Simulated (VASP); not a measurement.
# Cu (Fm-3m) in VASP: a series of runs

Cu is run at these levels: PBE; tasks: single point.

All numbers are computed with VASP 6.6.1; they aren't measurements. Logs are shortened: lines on timing, memory, paths and dates and some standing lists are left out, and cuts for length are marked.

**1. The cell of the first run**

Symmetry: Fm-3m, No. 225, cubic system. The conventional cell has a = 3.581 Å, b = 3.581 Å, c = 3.581 Å, α = 90.00°, β = 90.00°, γ = 90.00°. Cu (site symmetry m-3m) has 12 Cu at 2.53 Å within 3.3 Å.

**2. Single point, PBE (11.48 Å³/atom)**

Contents of INCAR:

```
SYSTEM = Cu
ALGO = Normal ; EDIFF = 1E-6
ENCUT = 520 ; GGA = PE
ISIF = 2 ; ISMEAR = -1
LASPH = .TRUE. ; LCHARG = .FALSE.
LREAL = .FALSE. ; LWAVE = .FALSE.
NBANDS = 12 ; NELM = 60
PREC = Accurate ; SIGMA = 0.03
```

Contents of KPOINTS:

```
k-points
0
G
  20 20 20
  0 0 0
```

Contents of POSCAR:

```
Cu
1.0
    0.0000000000      1.7903558495      1.7903558495
    1.7903558495      0.0000000000      1.7903558495
    1.7903558495      1.7903558495      0.0000000000
Cu
1
Direct
    0.0000000000      0.0000000000      0.0000000000
```

Potentials or basis: VASP PAW PBE potentials, release 64 (Cu).

The run is started by

```console
$ cat potpaw_PBE.64/Cu/POTCAR > POTCAR
$ mpirun -np 1 vasp_std > vasp.out
```

OUTCAR:

```text
SYSTEM = Cu
   EDIFF = 1E-6
   ENCUT = 520
   GGA = PE
   ISIF = 2
   ISMEAR = -1
   LASPH = .TRUE.
   LREAL = .FALSE.
   NELM = 60
   PREC = Accurate

 ion  position               nearest neighbor table
   1  0.000  0.000  0.000-

  LATTYP: Found a face centered cubic cell.
 ALAT       =     3.5807116990

  Lattice vectors:

 A1 = (   0.0000000000,   1.7903558495,   1.7903558495)
 A2 = (   1.7903558495,   0.0000000000,   1.7903558495)
 A3 = (   1.7903558495,   1.7903558495,   0.0000000000)

Analysis of symmetry for initial positions (statically):
=====================================================================
 Subroutine PRICEL returns:
 Original cell was already a primitive cell.

 Routine SETGRP: Setting up the symmetry group for a
 face centered cubic supercell.

 Subroutine GETGRP returns: Found 48 space group operations
 (whereof 48 operations were pure point group operations)
 out of a pool of 48 trial point group operations.

The static configuration has the point symmetry O_h .

Analysis of symmetry for dynamics (positions and initial velocities):
=====================================================================
 Subroutine PRICEL returns:
 Original cell was already a primitive cell.

 Routine SETGRP: Setting up the symmetry group for a
 face centered cubic supercell.

 Subroutine GETGRP returns: Found 48 space group operations
 (whereof 48 operations were pure point group operations)
 out of a pool of 48 trial point group operations.

The dynamic configuration has the point symmetry O_h .

 Subroutine INISYM returns: Found 48 space group operations
 (whereof 48 operations are pure point group operations),
 and found     1 'primitive' translations

----------------------------------------------------------------------------------------

                                     Primitive cell

  volume of cell :      11.4775

  direct lattice vectors                    reciprocal lattice vectors
     0.000000000  1.790355850  1.790355850    -0.279274090  0.279274090  0.279274090
     1.790355850  0.000000000  1.790355850     0.279274090 -0.279274090  0.279274090
     1.790355850  1.790355850  0.000000000     0.279274090  0.279274090 -0.279274090

  length of vectors
     2.531945524  2.531945524  2.531945524     0.483716912  0.483716912  0.483716912

  position of ions in fractional coordinates (direct lattice)
     0.000000000  0.000000000  0.000000000

  ion indices of the primitive-cell ions
   primitive index   ion index
                 1           1

----------------------------------------------------------------------------------------

 KPOINTS: k-points

Automatic generation of k-mesh.
 Grid dimensions read from file:
 generate k-points for:   20   20   20

 Generating k-lattice:

  Cartesian coordinates                     Fractional coordinates (reciprocal lattice)
    -0.013963704  0.013963704  0.013963704     0.050000000  0.000000000  0.000000000
     0.013963704 -0.013963704  0.013963704     0.000000000  0.050000000  0.000000000
     0.013963704  0.013963704 -0.013963704     0.000000000  0.000000000  0.050000000

  Length of vectors
     0.024185846  0.024185846  0.024185846

  Shift w.r.t. Gamma in fractional coordinates (k-lattice)
     0.000000000  0.000000000  0.000000000

 Subroutine IBZKPT returns following result:
 ===========================================

 Found    256 irreducible k-points:

 Following reciprocal coordinates:
            Coordinates               Weight
  0.000000  0.000000  0.000000      1.000000
  0.050000  0.000000  0.000000      8.000000
  0.100000  0.000000  0.000000      8.000000
  0.150000  0.000000  0.000000      8.000000
  0.200000  0.000000  0.000000      8.000000
  0.250000  0.000000  0.000000      8.000000
[... 16 lines left out ...]
 -0.400000  0.050000  0.000000     24.000000
 -0.350000  0.050000  0.000000     24.000000
 [... further k-points ...]
   k-points           NKPTS =    256   k-points in BZ     NKDIM =    256   number of bands    NBANDS=     12
   number of dos      NEDOS =    301   number of ions     NIONS =      1
   total plane-waves  NPLWV =   8000
   dimension x,y,z NGX =    20 NGY =   20 NGZ =   20
   dimension x,y,z NGXF=    40 NGYF=   40 NGZF=   40
   ions per type =               1
   NGX,Y,Z   is equivalent  to a cutoff of  13.13, 13.13, 13.13 a.u.
   NGXF,Y,Z  is equivalent  to a cutoff of  26.26, 26.26, 26.26 a.u.
 SYSTEM =  Cu
   PREC   = accura    normal or accurate (medium, high low for compatibility)
   ISTART =      0    job   : 0-new  1-cont  2-samecut
   ICHARG =      2    charge: 1-file 2-atom 10-const
   ISPIN  =      1    spin polarized calculation?
   LNONCOLLINEAR =      F non collinear calculations
   LSORBIT =      F    spin-orbit coupling
   LASPH  =      T    aspherical Exc in radial PAW
   ENCUT  =  520.0 eV  38.22 Ry    6.18 a.u.   4.71  4.71  4.71*2*pi/ulx,y,z
   NELM   =     60;   NELMIN=  2; NELMDL= -5     # of ELM steps
   EDIFF  = 0.1E-05   stopping-criterion for ELM
   LREAL  =      F    real-space projection
   EDIFFG = 0.1E-04   stopping-criterion for IOM
   NSW    =      0    number of steps for IOM
   IBRION =     -1    ionic relax: 0-MD 1-quasi-New 2-CG
   NFREE  =      0    steps in history (QN), initial steepest desc. (CG)
   ISIF   =      2    stress and relaxation
   ISYM   =      2    0-nonsym 1-usesym 2-fastsym
   POTIM  = 0.5000    time-step for ionic-motion
   TEBEG  =    0.0;   TEEND  =   0.0 temperature during run
   PSTRESS=    0.0 pullay stress
   NELECT =      11.0000    total number of electrons
   NUPDOWN=      -1.0000    fix difference up-down
   EMIN   =  10.00;   EMAX   =-10.00  energy-range for DOS
   EFERMI =   0.00;   METHOD = LEGACY
   ISMEAR =    -1;   SIGMA  =   0.03  broadening in eV -4-tet -1-fermi 0-gaus
   EFERMI_NEDOS =   21; number of points for ismear=-14 and -15
   IALGO  =     38    algorithm
   IMIX   =      4    mixing-type and parameters
     AMIX     =   0.40;   BMIX     =  1.00
     AMIX_MAG =   1.60;   BMIX_MAG =  1.00
  volume/ion in A,a.u.               =      11.48        77.45
  Fermi-wavevector in a.u.,A,eV,Ry     =   1.614072  3.050155 35.446306  2.605230
  Thomas-Fermi vector in A             =   2.709040
   LORBIT       =      0    0 simple, 1 ext, 2 COOP (PROOUT), +10 PAW based schemes
   GGA     = PE    functional components
   LHFCALC =     F    Hartree Fock is set to
   AEXX    =    0.0000 exact exchange contribution
   IVDW    =     0    specifies the selected vdW correction
   LEPSILON=     F    determine dielectric tensor
   LRPA    =     F    only Hartree local field effects (RPA)
 non-spin polarized calculation
  energy-cutoff  :      520.00
  volume of cell :       11.48
 maximum number of plane-waves:       331
   NGX =  9   NGY =  9   NGZ =  9

 number of electron      11.0000011 magnetization

 Free energy of the ion-electron system (eV)
  ---------------------------------------------------
  ext. energy  EPLUGINS =         0.00000000
  ---------------------------------------------------
  free energy    TOTEN  =        -3.71816359 eV

  energy without entropy =       -3.71743503  energy(sigma->0) =       -3.71779931

 E-fermi :   7.9192     XC(G=0): -12.8925

 val. band max:        7.9175201157   @ k =   0.5000   0.2500   0.1000
 cond. band min:       7.9761309183   @ k =  -0.4500   0.1000   0.0000
 fundamental gap:      0.0586108026
 Fermi energy:         7.9191992377

 k-point     1 :       0.0000    0.0000    0.0000
  band No.  band energies     occupation
      1      -1.6258      2.00000
      2       4.8307      2.00000
      3       4.8307      2.00000
      4       4.8307      2.00000
      5       5.6902      2.00000
      6       5.6902      2.00000
      7      30.7680      0.00000
      8      33.6363      0.00000
      9      33.6363      0.00000
     10      33.6363      0.00000
     11      36.1549      0.00000
     12      36.1549      0.00000

 k-point     2 :       0.0500    0.0000    0.0000
  band No.  band energies     occupation
      1      -1.5327      2.00000
      2       4.8102      2.00000
      3       4.8489      2.00000
      4       4.8489      2.00000
      5       5.6829      2.00000
      6       5.6829      2.00000
      7      30.3045      0.00000
      8      32.3549      0.00000
      9      33.3287      0.00000
     10      33.3287      0.00000
     11      36.5917      0.00000
     12      36.5917      0.00000

 k-point     3 :       0.1000    0.0000    0.0000
  band No.  band energies     occupation
      1      -1.2560      2.00000
      2       4.7534      2.00000
      3       4.8977      2.00000
      4       4.8977      2.00000
      5       5.6663      2.00000
      6       5.6663      2.00000
      7      28.3413      0.00000
      8      31.6037      0.00000
      9      32.7327      0.00000
     10      32.7327      0.00000
     11      37.5394      0.00000
     12      37.5394      0.00000
[... 286 lines left out ...]
 k-point    23 :      -0.4000    0.0500    0.0000
  band No.  band energies     occupation
      1       2.5955      2.00000
      2       4.8040      2.00000
      3       4.8527      2.00000
      4       5.5655      2.00000
      5       6.1541      2.00000
      6       6.6239      2.00000
      7      13.5280      0.00000
      8      28.1156      0.00000
      9      30.0546      0.00000
     10      30.8471      0.00000
     11      33.7479      0.00000
     12      35.1547      0.00000

 k-point    24 :      -0.3500    0.0500    0.0000
  band No.  band energies     occupation
      1       2.2456      2.00000
      2       4.8570      2.00000
      3       4.8988      2.00000
      4       5.0256      2.00000
      5       6.0192      2.00000
      6       6.3114      2.00000
      7      15.3985      0.00000
      8      28.0673      0.00000
      9      30.4464      0.00000
     10      31.5875      0.00000
     11      33.8244      0.00000
     12      35.6128      0.00000

 [... further k-points ...]

------------------------ aborting loop because EDIFF is reached ----------------------------------------

  FORCE on cell =-STRESS in cart. coord.  units (eV):
  Direction    XX          YY          ZZ          XY          YZ          ZX
  --------------------------------------------------------------------------------------
  -------------------------------------------------------------------------------------
  Total        0.4950021      0.4950021      0.4950021      0.0000000     -0.0000000      0.0000000
  in kB       69.0986439     69.0986439     69.0986439      0.0000000     -0.0000000      0.0000000
  external PRESSURE =      69.0986439 kB  Pullay stress =       0.0000000 kB

 VOLUME and BASIS-vectors are now :
 -----------------------------------------------------------------------------
  energy-cutoff  :      520.00
  volume of cell :       11.48
      direct lattice vectors                 reciprocal lattice vectors
     0.000000000  1.790355850  1.790355850    -0.279274090  0.279274090  0.279274090
     1.790355850  0.000000000  1.790355850     0.279274090 -0.279274090  0.279274090
     1.790355850  1.790355850  0.000000000     0.279274090  0.279274090 -0.279274090

 POSITION                                       TOTAL-FORCE (eV/Angst)
 -----------------------------------------------------------------------------------
      0.00000      0.00000      0.00000        -0.000000     -0.000000     -0.000000
 -----------------------------------------------------------------------------------
    total drift:                                0.000000      0.000000      0.000000

  FREE ENERGIE OF THE ION-ELECTRON SYSTEM (eV)
  ---------------------------------------------------
  free  energy   TOTEN  =        -3.7181635936 eV

  energy  without entropy=       -3.7174350289  energy(sigma->0) =       -3.71779931
```

Run time: 32 s. Hardware: 1 thread of Intel Xeon 8259CL, shared host; peak memory 0.15 GiB.

What came out:

* Free energy: -3.7182 eV
* Pressure: 6.9 GPa
* Band gap on the k mesh: zero (an odd number of electrons rules out a gap without spin polarisation)

Levels at points of the mesh, in eV from the Fermi level:
```
           k point  band 3  band 4  band 5  band 6  band 7  band 8  band 9  band 10
(0.00, 0.00, 0.00)   -3.09   -3.09   -2.23   -2.23   22.85   25.72   25.72    25.72
(0.50, 0.00, 0.00)   -3.12   -1.64   -1.64   -1.06    3.93   21.33   22.55    22.55
(0.50, 0.50, 0.00)   -1.65   -1.49   -1.49    1.50    7.34   13.33   13.33    17.90
```

Caveat: the cell stands under pressure.

**3. Single point, PBE (11.72 Å³/atom)**

This run uses another cell than the first one, of 11.72 Å³/atom.

Contents of INCAR:

```
SYSTEM = Cu
ALGO = Normal
EDIFF = 1E-6
ENCUT = 520
GGA = PE
ISIF = 2
ISMEAR = -1
LASPH = .True.
LCHARG = .True.
LELF = .True.
LREAL = .False.
LVHAR = .True.
LWAVE = .False.
NBANDS = 12
NELM = 60
PREC = Accurate
SIGMA = 0.03
```

Contents of KPOINTS:

```
k-points
0
Gamma
  20 20 20
  0 0 0
```

Contents of POSCAR:

```
Cu
1.0
    0.0000000000      1.8027035214      1.8027035214
    1.8027035214      0.0000000000      1.8027035214
    1.8027035214      1.8027035214      0.0000000000
Cu
1
Direct
    0.0000000000      0.0000000000      0.0000000000
```

Potentials or basis: VASP PAW PBE potentials, release 64 (Cu).

The run is started by

```console
$ cat potpaw_PBE.64/Cu/POTCAR > POTCAR
$ mpirun -np 1 vasp_std > vasp.out
```

OUTCAR:

```text
SYSTEM = Cu
   EDIFF = 1E-6
   ENCUT = 520
   GGA = PE
   ISIF = 2
   ISMEAR = -1
   LASPH = .True.
   LREAL = .False.
   NELM = 60
   PREC = Accurate

 ion  position               nearest neighbor table
   1  0.000  0.000  0.000-

  LATTYP: Found a face centered cubic cell.
 ALAT       =     3.6054070428

  Lattice vectors:

 A1 = (   0.0000000000,   1.8027035214,   1.8027035214)
 A2 = (   1.8027035214,   0.0000000000,   1.8027035214)
 A3 = (   1.8027035214,   1.8027035214,   0.0000000000)

Analysis of symmetry for initial positions (statically):
=====================================================================
 Subroutine PRICEL returns:
 Original cell was already a primitive cell.

 Routine SETGRP: Setting up the symmetry group for a
 face centered cubic supercell.

 Subroutine GETGRP returns: Found 48 space group operations
 (whereof 48 operations were pure point group operations)
 out of a pool of 48 trial point group operations.

The static configuration has the point symmetry O_h .

Analysis of symmetry for dynamics (positions and initial velocities):
[... 165 lines left out ...]
      1      -1.7273      2.00000
      2       4.6347      2.00000
      3       4.6347      2.00000
      4       4.6347      2.00000
      5       5.4671      2.00000
      6       5.4671      2.00000
      7      30.3427      0.00000
      8      33.0493      0.00000
      9      33.0493      0.00000
     10      33.0493      0.00000
     11      35.5479      0.00000
     12      35.5479      0.00000
[... 331 lines left out ...]
 k-point    24 :      -0.3500    0.0500    0.0000
  band No.  band energies     occupation
      1       2.1025      2.00000
      2       4.6609      2.00000
      3       4.7013      2.00000
      4       4.8327      2.00000
      5       5.7863      2.00000
      6       6.0715      2.00000
      7      15.0134      0.00000
      8      27.5702      0.00000
      9      29.9557      0.00000
     10      30.9800      0.00000
     11      33.2649      0.00000
     12      35.0194      0.00000

 [... further k-points ...]

------------------------ aborting loop because EDIFF is reached ----------------------------------------

  FORCE on cell =-STRESS in cart. coord.  units (eV):
  Direction    XX          YY          ZZ          XY          YZ          ZX
  --------------------------------------------------------------------------------------
  -------------------------------------------------------------------------------------
  Total        0.2579292      0.2579292      0.2579292     -0.0000000      0.0000000     -0.0000000
  in kB       35.2702267     35.2702267     35.2702267     -0.0000000      0.0000000     -0.0000000
  external PRESSURE =      35.2702267 kB  Pullay stress =       0.0000000 kB

 VOLUME and BASIS-vectors are now :
 -----------------------------------------------------------------------------
  energy-cutoff  :      520.00
  volume of cell :       11.72
      direct lattice vectors                 reciprocal lattice vectors
     0.000000000  1.802703521  1.802703521    -0.277361193  0.277361193  0.277361193
     1.802703521  0.000000000  1.802703521     0.277361193 -0.277361193  0.277361193
     1.802703521  1.802703521  0.000000000     0.277361193  0.277361193 -0.277361193

 POSITION                                       TOTAL-FORCE (eV/Angst)
 -----------------------------------------------------------------------------------
      0.00000      0.00000      0.00000         0.000000      0.000000     -0.000000
 -----------------------------------------------------------------------------------
    total drift:                                0.000000      0.000000      0.000000

  FREE ENERGIE OF THE ION-ELECTRON SYSTEM (eV)
  ---------------------------------------------------
  free  energy   TOTEN  =        -3.7260295794 eV

  energy  without entropy=       -3.7252945608  energy(sigma->0) =       -3.72566207
```

OSZICAR:

```text
N       E                     dE             d eps       ncg     rms          rms(c)
DAV:   1     0.427663966369E+02    0.42766E+02   -0.54226E+03  6872   0.155E+03
DAV:   2    -0.334321019061E+01   -0.46110E+02   -0.42393E+02  6328   0.204E+02
DAV:   3    -0.462374061283E+01   -0.12805E+01   -0.12738E+01  7220   0.394E+01
DAV:   4    -0.463180254524E+01   -0.80619E-02   -0.80609E-02  6988   0.276E+00
DAV:   5    -0.463187899831E+01   -0.76453E-04   -0.76451E-04  7392   0.273E-01    0.768E+00
DAV:   6    -0.409890967792E+01    0.53297E+00   -0.14379E+01  7316   0.719E+01    0.387E+00
DAV:   7    -0.373886581046E+01    0.36004E+00   -0.22511E+00  7324   0.284E+01    0.593E-01
DAV:   8    -0.372749297635E+01    0.11373E-01   -0.43030E-03  6980   0.887E-01    0.288E-01
DAV:   9    -0.372602775175E+01    0.14652E-02   -0.89542E-03  7672   0.164E+00    0.287E-02
DAV:  10    -0.372603055457E+01   -0.28028E-05   -0.37164E-05  9084   0.982E-02    0.800E-03
DAV:  11    -0.372602950379E+01    0.10508E-05   -0.73419E-07  5212   0.159E-02    0.268E-04
DAV:  12    -0.372602957936E+01   -0.75576E-07   -0.64544E-08  3712   0.290E-03
   1 F= -.37260296E+01 E0= -.37256621E+01  d E =-.735019E-03
```

Run time: 35 s. Hardware: 1 thread of Intel Xeon 8259CL, shared host; peak memory 0.15 GiB.

What came out:

```yaml
Free_energy: -3.7260 eV
Pressure: 3.5 GPa
Band_gap_on_the_k_mesh: zero (an odd number of electrons rules out a gap without spin polarisation)
```

Levels at points of the mesh, in eV from the Fermi level:
```csv
k point,band 2,band 3,band 4,band 5,band 6,band 7,band 8,band 9,band 10,band 11
"(0.00, 0.00, 0.00)",-3.02,-3.02,-3.02,-2.19,-2.19,22.69,25.39,25.39,25.39,27.89
"(0.50, 0.00, 0.00)",-3.05,-3.05,-1.61,-1.61,-1.00,3.83,21.18,22.22,22.22,25.22
"(0.50, 0.50, 0.00)",-4.43,-1.63,-1.47,-1.47,1.52,7.20,13.17,13.17,17.69,20.42
```

Caveat: the cell stands under pressure.

(Continued in part 2 of 2.)
